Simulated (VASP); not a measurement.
# InP: G0W0 quasiparticle levels with PBE

Crystal: InP.

```
In P
1.0
     0.00000    2.97989    2.97989
     2.97989    0.00000    2.97989
     2.97989    2.97989    0.00000
In P
1 1
Direct
  0.00000 0.00000 0.00000
  0.75000 0.75000 0.75000
```

```yaml
Program: VASP 6.6.1
Task: G0W0 quasiparticle levels
Functional: PBE
Potentials_or_basis: VASP PAW PBE potentials, release 64 (In_d_GW, P_GW)
Cutoff: 500 eV
k_mesh: 4 × 4 × 4
Occupations: gaussian, width 0.01 eV
Spin: no spin polarisation
Dipole_correction: no
GW_scheme: G0W0
GW_iterations: 1
Cutoff_of_the_response_function: 150
Frequency_points: 96
Empty_bands: 220
Further_INCAR_settings: ALGO = EVGW0; EDIFF = 1e-08; NBANDS = 229
```

| Quantity | Value |
| --- | --- |
| Quasiparticle gap | 0.93 eV |
| Least direct quasiparticle gap | 0.93 eV |
| Band gap of the starting levels on the mesh | 0.42 eV |
| Least direct gap of the starting levels on the mesh | 0.42 eV |

Run time: 21 min on 1 thread of Intel Xeon 8259CL, on a shared host, peak memory 0.69 GiB.

Caveat: the k points lie up to 0.46 Å⁻¹ apart; bands, screening cutoff and mesh are small and nothing is extrapolated, so the quasiparticle values aren't converged; spin-orbit coupling is left out, which moves the levels of the heavy elements.
